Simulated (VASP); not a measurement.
# Cr (Im-3m) in VASP: a series of runs, part 2 of 2

VASP 6.6.1. The steps go on from the part before.

## 3. Relaxation of cell and atoms, PBEsol

This run uses another cell than the first one, of 11.55 Å³/atom.

INCAR reads:

```
SYSTEM = Cr
PREC = Accurate
ENCUT = 500
EDIFF = 1E-7
ISMEAR = 0
SIGMA = 0.1
LREAL = .False.
LASPH = .True.
NELM = 120
ALGO = Normal
ISIF = 3
LWAVE = .False.
LCHARG = .False.
GGA = PS
IBRION = 2
NSW = 70
EDIFFG = -0.005
GGA_COMPAT = .False.
NELMIN = 4
```

KPOINTS reads:

```
regular mesh
0
Gamma
  20 20 20
  0 0 0
```

POSCAR reads:

```
Cr
1.0
   -1.4239150034      1.4239150034      1.4239150034
    1.4239150034     -1.4239150034      1.4239150034
    1.4239150034      1.4239150034     -1.4239150034
Cr
1
Direct
    0.0000000000      0.0000000000      0.0000000000
```

Potentials or basis: VASP PAW PBE potentials, release 64 (Cr_pv).

Run with:

```sh
$ cat potpaw_PBE.64/Cr_pv/POTCAR > POTCAR
$ mpirun -np 1 vasp_std > vasp.out
```

OUTCAR:

```text
SYSTEM = Cr
   PREC = Accurate
   ENCUT = 500
   EDIFF = 1E-7
   ISMEAR = 0
   LREAL = .False.
   LASPH = .True.
   NELM = 120
   ISIF = 3
   GGA = PS
   IBRION = 2
   NSW = 70
   EDIFFG = -0.005
   NELMIN = 4

 ion  position               nearest neighbor table
   1  0.000  0.000  0.000-

  LATTYP: Found a body centered cubic cell.
 ALAT       =     2.8478300068

  Lattice vectors:

 A1 = (  -1.4239150034,   1.4239150034,   1.4239150034)
 A2 = (   1.4239150034,  -1.4239150034,   1.4239150034)
 A3 = (   1.4239150034,   1.4239150034,  -1.4239150034)

Analysis of symmetry for initial positions (statically):
=====================================================================
 Subroutine PRICEL returns:
 Original cell was already a primitive cell.

 Routine SETGRP: Setting up the symmetry group for a
 body centered cubic supercell.

 Subroutine GETGRP returns: Found 48 space group operations
 (whereof 48 operations were pure point group operations)
 out of a pool of 48 trial point group operations.

The static configuration has the point symmetry O_h .

Analysis of symmetry for dynamics (positions and initial velocities):
=====================================================================
 Subroutine PRICEL returns:
 Original cell was already a primitive cell.

 Routine SETGRP: Setting up the symmetry group for a
 body centered cubic supercell.

 Subroutine GETGRP returns: Found 48 space group operations
 (whereof 48 operations were pure point group operations)
 out of a pool of 48 trial point group operations.

The dynamic configuration has the point symmetry O_h .

 Subroutine INISYM returns: Found 48 space group operations
 (whereof 48 operations are pure point group operations),
 and found     1 'primitive' translations

----------------------------------------------------------------------------------------

                                     Primitive cell

  volume of cell :      11.5481

  direct lattice vectors                    reciprocal lattice vectors
    -1.423915003  1.423915003  1.423915003     0.000000000  0.351144555  0.351144555
     1.423915003 -1.423915003  1.423915003     0.351144555  0.000000000  0.351144555
     1.423915003  1.423915003 -1.423915003     0.351144555  0.351144555  0.000000000

  length of vectors
     2.466293132  2.466293132  2.466293132     0.496593392  0.496593392  0.496593392

  position of ions in fractional coordinates (direct lattice)
     0.000000000  0.000000000  0.000000000

  ion indices of the primitive-cell ions
   primitive index   ion index
                 1           1

----------------------------------------------------------------------------------------

 KPOINTS: regular mesh

Automatic generation of k-mesh.
 Grid dimensions read from file:
 generate k-points for:   20   20   20

 Generating k-lattice:

[... 45 lines left out ...]
   total plane-waves  NPLWV =   5832
   dimension x,y,z NGX =    18 NGY =   18 NGZ =   18
   dimension x,y,z NGXF=    36 NGYF=   36 NGZF=   36
   ions per type =               1
   NGX,Y,Z   is equivalent  to a cutoff of  12.13, 12.13, 12.13 a.u.
   NGXF,Y,Z  is equivalent  to a cutoff of  24.27, 24.27, 24.27 a.u.
 SYSTEM =  Cr
   PREC   = accura    normal or accurate (medium, high low for compatibility)
   ISTART =      0    job   : 0-new  1-cont  2-samecut
   ICHARG =      2    charge: 1-file 2-atom 10-const
   ISPIN  =      1    spin polarized calculation?
   LNONCOLLINEAR =      F non collinear calculations
   LSORBIT =      F    spin-orbit coupling
   LASPH  =      T    aspherical Exc in radial PAW
   ENCUT  =  500.0 eV  36.75 Ry    6.06 a.u.   4.50  4.50  4.50*2*pi/ulx,y,z
   NELM   =    120;   NELMIN=  4; NELMDL= -5     # of ELM steps
   EDIFF  = 0.1E-06   stopping-criterion for ELM
   LREAL  =      F    real-space projection
   EDIFFG = -.5E-02   stopping-criterion for IOM
   NSW    =     70    number of steps for IOM
   IBRION =      2    ionic relax: 0-MD 1-quasi-New 2-CG
   NFREE  =      1    steps in history (QN), initial steepest desc. (CG)
   ISIF   =      3    stress and relaxation
   ISYM   =      2    0-nonsym 1-usesym 2-fastsym
   POTIM  = 0.5000    time-step for ionic-motion
   TEBEG  =    0.0;   TEEND  =   0.0 temperature during run
   PSTRESS=    0.0 pullay stress
   NELECT =      12.0000    total number of electrons
   NUPDOWN=      -1.0000    fix difference up-down
   EMIN   =  10.00;   EMAX   =-10.00  energy-range for DOS
   EFERMI =   0.00;   METHOD = LEGACY
   ISMEAR =     0;   SIGMA  =   0.10  broadening in eV -4-tet -1-fermi 0-gaus
   EFERMI_NEDOS =   21; number of points for ismear=-14 and -15
   IALGO  =     38    algorithm
   IMIX   =      4    mixing-type and parameters
     AMIX     =   0.40;   BMIX     =  1.00
     AMIX_MAG =   1.60;   BMIX_MAG =  1.00
  volume/ion in A,a.u.               =      11.55        77.93
  Fermi-wavevector in a.u.,A,eV,Ry     =   1.658178  3.133502 37.409963  2.749555
  Thomas-Fermi vector in A             =   2.745804
   LORBIT       =      0    0 simple, 1 ext, 2 COOP (PROOUT), +10 PAW based schemes
   GGA     = PS    functional components
   LHFCALC =     F    Hartree Fock is set to
   AEXX    =    0.0000 exact exchange contribution
   IVDW    =     0    specifies the selected vdW correction
   LEPSILON=     F    determine dielectric tensor
   LRPA    =     F    only Hartree local field effects (RPA)
 conjugate gradient relaxation of ions
 non-spin polarized calculation
 Gauss-broadening in eV      SIGMA  =   0.10
  energy-cutoff  :      500.00
  volume of cell :       11.55
 maximum number of plane-waves:       321
 NGX is ok and might be reduce to    18
   NGX =  9   NGY =  9   NGZ =  9

--------------------------------------- Ionic step        1  -------------------------------------------

 number of electron      11.9999994 magnetization

 Free energy of the ion-electron system (eV)
  ---------------------------------------------------
  ext. energy  EPLUGINS =         0.00000000
  ---------------------------------------------------
  free energy    TOTEN  =       -10.23209522 eV

  energy without entropy =      -10.22865301  energy(sigma->0) =      -10.23037412

------------------------ aborting loop because EDIFF is reached ----------------------------------------

  FORCE on cell =-STRESS in cart. coord.  units (eV):
  Direction    XX          YY          ZZ          XY          YZ          ZX
  --------------------------------------------------------------------------------------
  -------------------------------------------------------------------------------------
  Total       -0.7217149     -0.7217149     -0.7217149      0.0000000      0.0000000      0.0000000
  in kB     -100.1299678   -100.1299678   -100.1299678      0.0000000      0.0000000      0.0000000
  external PRESSURE =    -100.1299678 kB  Pullay stress =       0.0000000 kB
[... 92 lines left out ...]
--------------------------------------- Ionic step        4  -------------------------------------------

 number of electron      12.0000013 magnetization

 Free energy of the ion-electron system (eV)
  ---------------------------------------------------
  ext. energy  EPLUGINS =         0.00000000
  ---------------------------------------------------
  free energy    TOTEN  =       -10.24589011 eV

  energy without entropy =      -10.24264484  energy(sigma->0) =      -10.24426748

 E-fermi :  11.3935     XC(G=0): -14.0590

 val. band max:       11.3894605289   @ k =   0.1000   0.0500   0.0500
 cond. band min:      11.4120182032   @ k =   0.4500   0.1000  -0.0000
 fundamental gap:      0.0225576743
 Fermi energy:        11.3935382983

 k-point     1 :       0.0000    0.0000    0.0000
  band No.  band energies     occupation
      1     -31.1511      2.00000
      2     -31.1511      2.00000
      3     -31.1511      2.00000
      4       3.3565      2.00000
      5      10.4162      2.00000
      6      10.4162      2.00000
      7      10.4162      2.00000
      8      12.5461      0.00000
      9      12.5461      0.00000
     10      18.4860      0.00000
[... 287 lines left out ...]
 k-point    24 :       0.2500    0.1000    0.0000
  band No.  band energies     occupation
      1     -31.8577      2.00000
      2     -31.3775      2.00000
      3     -31.1913      2.00000
      4       6.5963      2.00000
      5       9.3030      2.00000
      6       9.8716      2.00000
      7      12.1616      0.00000
      8      12.8528      0.00000
      9      13.2431      0.00000
     10      18.4856      0.00000

 [... further k-points ...]

------------------------ aborting loop because EDIFF is reached ----------------------------------------

  FORCE on cell =-STRESS in cart. coord.  units (eV):
  Direction    XX          YY          ZZ          XY          YZ          ZX
  --------------------------------------------------------------------------------------
  -------------------------------------------------------------------------------------
  Total        0.0015835      0.0015835      0.0015835      0.0000000     -0.0000000      0.0000000
  in kB        0.2281646      0.2281646      0.2281646      0.0000000     -0.0000000      0.0000000
  external PRESSURE =       0.2281646 kB  Pullay stress =       0.0000000 kB
[... 16 lines left out ...]
  FREE ENERGIE OF THE ION-ELECTRON SYSTEM (eV)
  ---------------------------------------------------
  free  energy   TOTEN  =       -10.2458901090 eV

  energy  without entropy=      -10.2426448449  energy(sigma->0) =      -10.24426748

 reached required accuracy - stopping structural energy minimisation
```

OSZICAR:

```text
N       E                     dE             d eps       ncg     rms          rms(c)
DAV:   1     0.718461088620E+02    0.71846E+02   -0.73186E+03  5128   0.140E+03
DAV:   2    -0.108529596627E+02   -0.82699E+02   -0.80579E+02  5180   0.321E+02
DAV:   3    -0.121222556961E+02   -0.12693E+01   -0.12429E+01  5536   0.477E+01
[... 31 lines left out ...]
DAV:   2    -0.102458939712E+02    0.13984E-03   -0.68962E-04  5148   0.391E-01    0.185E-02
DAV:   3    -0.102458911714E+02    0.27998E-05   -0.45437E-06  5346   0.359E-02    0.999E-03
DAV:   4    -0.102458903288E+02    0.84262E-06   -0.14666E-06  5282   0.173E-02    0.131E-03
DAV:   5    -0.102458901693E+02    0.15952E-06   -0.29019E-08  2828   0.295E-03    0.462E-04
DAV:   6    -0.102458901090E+02    0.60284E-07   -0.37311E-09  2560   0.928E-04
   4 F= -.10245890E+02 E0= -.10244267E+02  d E =-.137949E-01
```

CONTCAR:

```text
Cr
   1.00000000000000
    -1.4060625620433376    1.4060625620433376    1.4060625620433376
     1.4060625620433376   -1.4060625620433376    1.4060625620433376
     1.4060625620433376    1.4060625620433376   -1.4060625620433376
  Cr
     1
Direct
     0.0000000000000000    1.0000000000000000    1.0000000000000000

  0.00000000E+00  0.00000000E+00  0.00000000E+00
```

Run time: 51 s. Hardware: 1 thread of Intel Xeon Platinum 8259CL at 2.50GHz (Skylake/Cascade Lake), shared host; peak memory 0.15 GiB.

Results:

```yaml
Free_energy: -10.2459 eV
Relaxed_volume: 11.12 Å³/atom
Relaxed_cell: a = 2.435 Å, b = 2.435 Å, c = 2.435 Å, α = 109.47°, β = 109.47°, γ = 109.47°
Space_group_after_relaxing_to_0.1_Å: Im-3m (No. 229)
Energy_gained_by_relaxing: 13.8 meV/atom
Ionic_steps: 4
Pressure_after_relaxing: 0.0 GPa
Band_gap_on_the_k_mesh: zero (bands 6 and 7 overlap by 3.56 eV)
```

Step by step:
| step | energy change (eV) | largest force (eV/Å) | pressure (GPa) | volume (Å³) |
| --- | --- | --- | --- | --- |
| 1 | 0.0000 | 0.0000 | -10.01 | 11.55 |
| 2 | 0.0353 | 0.0000 | 22.67 | 10.38 |
| 3 | -0.0138 | 0.0000 | -0.27 | 11.13 |
| 4 | -0.0138 | 0.0000 | 0.02 | 11.12 |

Final structure:
```yaml
crystal:
  lattice:
    - [-1.40606, 1.40606, 1.40606]
    - [1.40606, -1.40606, 1.40606]
    - [1.40606, 1.40606, -1.40606]
  atoms:
    - { symbol: Cr, position: [0.00000, 0.00000, 0.00000] }
```

Levels at points of the mesh, in eV from the Fermi level:
| k point | band 4 | band 5 | band 6 | band 7 | band 8 | band 9 |
| --- | --- | --- | --- | --- | --- | --- |
| (0.00, 0.00, 0.00) | -8.04 | -0.98 | -0.98 | -0.98 | 1.15 | 1.15 |
| (0.50, 0.00, 0.00) | -4.67 | -2.62 | 1.17 | 1.19 | 1.52 | 3.00 |
| (0.50, 0.50, 0.50) | -4.61 | -4.61 | 2.59 | 2.59 | 2.59 | 7.09 |

Caveat: the PAW data sets were made with another functional, which shifts forces and pressure a little; the run has no spin polarisation. Spin polarisation is off, so any magnetic state and its effect on volume and gap are missing.

The gap in the log of VASP goes by the Fermi energy; the results here count the filled bands.